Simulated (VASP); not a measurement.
# SnH5 (F-43m) in VASP: relaxation of cell and atoms with PBE

Aim: the relaxation of cell and atoms of SnH5 with PBE.

Everything below comes from runs of VASP 6.6.1. Logs are shortened: lines on timing, memory, paths and dates and some standing lists are left out, and cuts for length are marked.

## Step 1: The cell of the first run

It takes space group F-43m (No. 216, cubic). Conventional cell: a = 5.471 Å, b = 5.471 Å, c = 5.471 Å, α = 90.00°, β = 90.00°, γ = 90.00°. Sn (site symmetry -43m) has 16 H at 2.33 to 2.37 Å within 3.1 Å. Within 3.0 Å of H (site symmetry -43m) lie 12 H at 2.24 Å and 4 Sn at 2.37 Å. Within 2.0 Å of H (site symmetry 3m) lie 3 H at 1.50 Å.

The cell was generated, and may not be a known phase.

## Step 2: Relaxation of cell and atoms, PBE

File INCAR:

```
SYSTEM = SnH5
  PREC = Accurate
  ENCUT = 600
  EDIFF = 1E-6
  ISMEAR = 0
  SIGMA = 0.1
  LREAL = .FALSE.
  LASPH = .TRUE.
  NELM = 60
  ALGO = Normal
  ISIF = 3
  LWAVE = .FALSE.
  LCHARG = .FALSE.
  GGA = PE
  IBRION = 2
  NSW = 100
  EDIFFG = -0.01
```

File KPOINTS:

```
regular mesh
0
G
  12 12 12
  0 0 0
```

File POSCAR:

```
SnH5
1.0
    0.0000000000      2.7354005721      2.7354005721
    2.7354005721      0.0000000000      2.7354005721
    2.7354005721      2.7354005721      0.0000000000
Sn H
1 5
Direct
    0.0000000000      0.0000000000      0.0000000000
    0.7500000000      0.7500000000      0.7500000000
    0.4033584411      0.7899246766      0.4033584411
    0.4033584411      0.4033584411      0.7899246766
    0.4033584411      0.4033584411      0.4033584411
    0.7899246766      0.4033584411      0.4033584411
```

Potentials or basis: VASP PAW PBE potentials, release 64 (Sn_d, H).

Launch:

```bash
$ cat potpaw_PBE.64/Sn_d/POTCAR potpaw_PBE.64/H/POTCAR > POTCAR
$ mpirun -np 1 vasp_std > vasp.out
```

OUTCAR:

```text
SYSTEM = SnH5
   PREC = Accurate
   ENCUT = 600
   EDIFF = 1E-6
   ISMEAR = 0
   LREAL = .FALSE.
   LASPH = .TRUE.
   NELM = 60
   ISIF = 3
   GGA = PE
   IBRION = 2
   NSW = 100
   EDIFFG = -0.01

 ion  position               nearest neighbor table
   1  0.000  0.000  0.000-
   2  0.750  0.750  0.750-
   3  0.403  0.790  0.403-
   4  0.403  0.403  0.790-
   5  0.403  0.403  0.403-
   6  0.790  0.403  0.403-

  LATTYP: Found a face centered cubic cell.
 ALAT       =     5.4708011442

  Lattice vectors:

 A1 = (   0.0000000000,   2.7354005721,   2.7354005721)
 A2 = (   2.7354005721,   0.0000000000,   2.7354005721)
 A3 = (   2.7354005721,   2.7354005721,   0.0000000000)

Analysis of symmetry for initial positions (statically):
=====================================================================
 Subroutine PRICEL returns:
 Original cell was already a primitive cell.

 Routine SETGRP: Setting up the symmetry group for a
 face centered cubic supercell.

 Subroutine GETGRP returns: Found 24 space group operations
 (whereof 24 operations were pure point group operations)
 out of a pool of 48 trial point group operations.

The static configuration has the point symmetry T_d .

Analysis of symmetry for dynamics (positions and initial velocities):
=====================================================================
 Subroutine PRICEL returns:
 Original cell was already a primitive cell.

 Routine SETGRP: Setting up the symmetry group for a
 face centered cubic supercell.

 Subroutine GETGRP returns: Found 24 space group operations
 (whereof 24 operations were pure point group operations)
 out of a pool of 48 trial point group operations.

The dynamic configuration has the point symmetry T_d .

 Subroutine INISYM returns: Found 24 space group operations
 (whereof 24 operations are pure point group operations),
 and found     1 'primitive' translations

----------------------------------------------------------------------------------------

                                     Primitive cell

  volume of cell :      40.9348

  direct lattice vectors                    reciprocal lattice vectors
     0.000000000  2.735400572  2.735400572    -0.182788585  0.182788585  0.182788585
     2.735400572  0.000000000  2.735400572     0.182788585 -0.182788585  0.182788585
     2.735400572  2.735400572  0.000000000     0.182788585  0.182788585 -0.182788585

  length of vectors
     3.868440588  3.868440588  3.868440588     0.316599116  0.316599116  0.316599116

  position of ions in fractional coordinates (direct lattice)
     0.000000000  0.000000000  0.000000000
     0.750000000  0.750000000  0.750000000
     0.403358441  0.789924677  0.403358441
     0.403358441  0.403358441  0.789924677
     0.403358441  0.403358441  0.403358441
     0.789924677  0.403358441  0.403358441

  ion indices of the primitive-cell ions
   primitive index   ion index
                 1           1
                 2           2
                 3           3
                 4           4
                 5           5
                 6           6

----------------------------------------------------------------------------------------

 KPOINTS: regular mesh

Automatic generation of k-mesh.
 Grid dimensions read from file:
 generate k-points for:   12   12   12

 Generating k-lattice:

  Cartesian coordinates                     Fractional coordinates (reciprocal lattice)
    -0.015232382  0.015232382  0.015232382     0.083333333  0.000000000  0.000000000
     0.015232382 -0.015232382  0.015232382     0.000000000  0.083333333  0.000000000
     0.015232382  0.015232382 -0.015232382     0.000000000  0.000000000  0.083333333

  Length of vectors
     0.026383260  0.026383260  0.026383260

  Shift w.r.t. Gamma in fractional coordinates (k-lattice)
     0.000000000  0.000000000  0.000000000

 Subroutine IBZKPT returns following result:
 ===========================================

 Found     72 irreducible k-points:

 Following reciprocal coordinates:
            Coordinates               Weight
  0.000000  0.000000  0.000000      1.000000
  0.083333  0.000000  0.000000      8.000000
  0.166667  0.000000  0.000000      8.000000
  0.250000  0.000000  0.000000      8.000000
  0.333333  0.000000  0.000000      8.000000
  0.416667  0.000000  0.000000      8.000000
[... 16 lines left out ...]
  0.500000  0.166667  0.000000     24.000000
 -0.416667  0.166667  0.000000     24.000000
 [... further k-points ...]
   k-points           NKPTS =     72   k-points in BZ     NKDIM =     72   number of bands    NBANDS=     13
   number of dos      NEDOS =    301   number of ions     NIONS =      6
   total plane-waves  NPLWV =  32768
   dimension x,y,z NGX =    32 NGY =   32 NGZ =   32
   dimension x,y,z NGXF=    64 NGYF=   64 NGZF=   64
   ions per type =               1   5
   NGX,Y,Z   is equivalent  to a cutoff of  13.75, 13.75, 13.75 a.u.
   NGXF,Y,Z  is equivalent  to a cutoff of  27.50, 27.50, 27.50 a.u.
 SYSTEM =  SnH5
   PREC   = accura    normal or accurate (medium, high low for compatibility)
   ISTART =      0    job   : 0-new  1-cont  2-samecut
   ICHARG =      2    charge: 1-file 2-atom 10-const
   ISPIN  =      1    spin polarized calculation?
   LNONCOLLINEAR =      F non collinear calculations
   LSORBIT =      F    spin-orbit coupling
   LASPH  =      T    aspherical Exc in radial PAW
   ENCUT  =  600.0 eV  44.10 Ry    6.64 a.u.   7.73  7.73  7.73*2*pi/ulx,y,z
   NELM   =     60;   NELMIN=  2; NELMDL= -5     # of ELM steps
   EDIFF  = 0.1E-05   stopping-criterion for ELM
   LREAL  =      F    real-space projection
   EDIFFG = -.1E-01   stopping-criterion for IOM
   NSW    =    100    number of steps for IOM
   IBRION =      2    ionic relax: 0-MD 1-quasi-New 2-CG
   NFREE  =      1    steps in history (QN), initial steepest desc. (CG)
   ISIF   =      3    stress and relaxation
   ISYM   =      2    0-nonsym 1-usesym 2-fastsym
   POTIM  = 0.5000    time-step for ionic-motion
   TEBEG  =    0.0;   TEEND  =   0.0 temperature during run
   PSTRESS=    0.0 pullay stress
   NELECT =      19.0000    total number of electrons
   NUPDOWN=      -1.0000    fix difference up-down
   EMIN   =  10.00;   EMAX   =-10.00  energy-range for DOS
   EFERMI =   0.00;   METHOD = LEGACY
   ISMEAR =     0;   SIGMA  =   0.10  broadening in eV -4-tet -1-fermi 0-gaus
   EFERMI_NEDOS =   21; number of points for ismear=-14 and -15
   IALGO  =     38    algorithm
   IMIX   =      4    mixing-type and parameters
     AMIX     =   0.40;   BMIX     =  1.00
     AMIX_MAG =   1.60;   BMIX_MAG =  1.00
  volume/ion in A,a.u.               =       6.82        46.04
  Fermi-wavevector in a.u.,A,eV,Ry     =   1.267540  2.395304 21.859914  1.606658
  Thomas-Fermi vector in A             =   2.400683
   LORBIT       =      0    0 simple, 1 ext, 2 COOP (PROOUT), +10 PAW based schemes
   GGA     = PE    functional components
   LHFCALC =     F    Hartree Fock is set to
   AEXX    =    0.0000 exact exchange contribution
   IVDW    =     0    specifies the selected vdW correction
   LEPSILON=     F    determine dielectric tensor
   LRPA    =     F    only Hartree local field effects (RPA)
 conjugate gradient relaxation of ions
 non-spin polarized calculation
 Gauss-broadening in eV      SIGMA  =   0.10
  energy-cutoff  :      600.00
  volume of cell :       40.93
 maximum number of plane-waves:      1391
   NGX = 15   NGY = 15   NGZ = 15

--------------------------------------- Ionic step        1  -------------------------------------------

 number of electron      19.0000003 magnetization

 Free energy of the ion-electron system (eV)
  ---------------------------------------------------
  ext. energy  EPLUGINS =         0.00000000
  ---------------------------------------------------
  free energy    TOTEN  =       -14.81207943 eV

  energy without entropy =      -14.80304604  energy(sigma->0) =      -14.80756274

------------------------ aborting loop because EDIFF is reached ----------------------------------------

  FORCE on cell =-STRESS in cart. coord.  units (eV):
  Direction    XX          YY          ZZ          XY          YZ          ZX
  --------------------------------------------------------------------------------------
  -------------------------------------------------------------------------------------
  Total        0.0230665      0.0230665      0.0230665      0.0000000     -0.0000000      0.0000000
  in kB        0.9028176      0.9028176      0.9028176      0.0000000     -0.0000000      0.0000000
  external PRESSURE =       0.9028176 kB  Pullay stress =       0.0000000 kB
[... 145 lines left out ...]
  energy  without entropy=      -14.8040009758  energy(sigma->0) =      -14.80879056

--------------------------------------- Ionic step        5  -------------------------------------------

 number of electron      19.0000003 magnetization

 Free energy of the ion-electron system (eV)
  ---------------------------------------------------
  ext. energy  EPLUGINS =         0.00000000
  ---------------------------------------------------
  free energy    TOTEN  =       -14.81377845 eV

  energy without entropy =      -14.80431527  energy(sigma->0) =      -14.80904686

 E-fermi :   5.8351     XC(G=0): -10.7590

 val. band max:        5.8291722764   @ k =   0.3333   0.2500   0.0833
 cond. band min:       5.8555299443   @ k =  -0.1667   0.1667   0.0000
 fundamental gap:      0.0263576679
 Fermi energy:         5.8350861249

 k-point     1 :       0.0000    0.0000    0.0000
  band No.  band energies     occupation
      1     -15.3655      2.00000
      2     -15.3655      2.00000
      3     -15.3655      2.00000
      4     -15.3583      2.00000
      5     -15.3583      2.00000
      6      -7.1216      2.00000
      7       4.1422      2.00000
      8       6.1089      0.00011
      9       6.1089      0.00011
     10       6.1089      0.00011
     11       7.8206      0.00000
     12      10.9941      0.00000
     13      10.9941      0.00000
[... 353 lines left out ...]
 k-point    24 :      -0.4167    0.1667    0.0000
  band No.  band energies     occupation
      1     -15.3856      2.00000
      2     -15.3703      2.00000
      3     -15.3605      2.00000
      4     -15.3324      2.00000
      5     -15.3246      2.00000
      6      -3.8242      2.00000
      7      -2.2060      2.00000
      8       2.5947      2.00000
      9       4.8505      2.00000
     10       5.3141      2.00000
     11       8.0974      0.00000
     12       9.7014      0.00000
     13      11.4927      0.00000

 [... further k-points ...]

------------------------ aborting loop because EDIFF is reached ----------------------------------------

  FORCE on cell =-STRESS in cart. coord.  units (eV):
  Direction    XX          YY          ZZ          XY          YZ          ZX
  --------------------------------------------------------------------------------------
  -------------------------------------------------------------------------------------
  Total        0.0203238      0.0203238      0.0203238      0.0000000     -0.0000000     -0.0000000
  in kB        0.7922174      0.7922174      0.7922174      0.0000000     -0.0000000     -0.0000000
  external PRESSURE =       0.7922174 kB  Pullay stress =       0.0000000 kB
[... 21 lines left out ...]
  FREE ENERGIE OF THE ION-ELECTRON SYSTEM (eV)
  ---------------------------------------------------
  free  energy   TOTEN  =       -14.8137784490 eV

  energy  without entropy=      -14.8043152748  energy(sigma->0) =      -14.80904686

 reached required accuracy - stopping structural energy minimisation
```

It took 87 s on 1 thread of Intel Xeon 8481C, shared host; peak memory 0.22 GiB.

Results:

```yaml
Free_energy: -14.8138 eV
Relaxed_volume: 6.85 Å³/atom
Relaxed_cell: a = 3.874 Å, b = 3.874 Å, c = 3.874 Å, α = 60.00°, β = 60.00°, γ = 60.00°
Space_group_after_relaxing_to_0.1_Å: F-43m (No. 216)
Energy_gained_by_relaxing: 0.3 meV/atom
Ionic_steps: 5
Pressure_after_relaxing: 0.1 GPa
Band_gap_on_the_k_mesh: zero (an odd number of electrons rules out a gap without spin polarisation)
```

The path:
```tsv
step	energy change (eV)	largest force (eV/Å)	pressure (GPa)	volume (Å³)
1	0.0000	0.0472	0.09	40.93
2	-0.0004	0.0412	0.08	40.96
3	-0.0013	0.0223	0.06	41.03
4	-0.0015	0.0188	0.04	41.16
5	-0.0017	0.0001	0.08	41.10
```

Final structure:
```xyz
6
Lattice="0.0000 2.7391 2.7391 2.7391 0.0000 2.7391 2.7391 2.7391 0.0000" Properties=species:S:1:pos:R:3 pbc="T T T"
Sn    0.0000    0.0000    0.0000
H     4.1087    4.1087    4.1087
H     3.2589    2.2194    3.2589
H     3.2589    3.2589    2.2194
H     2.2194    2.2194    2.2194
H     2.2194    3.2589    3.2589
```

Caveat: spin-orbit coupling is left out, which moves the levels of the heavy elements; an odd number of electrons without spin polarisation forces a metal; a magnetic or distorted state may lie lower.

The gap in the log of VASP goes by the Fermi energy; the results here count the filled bands.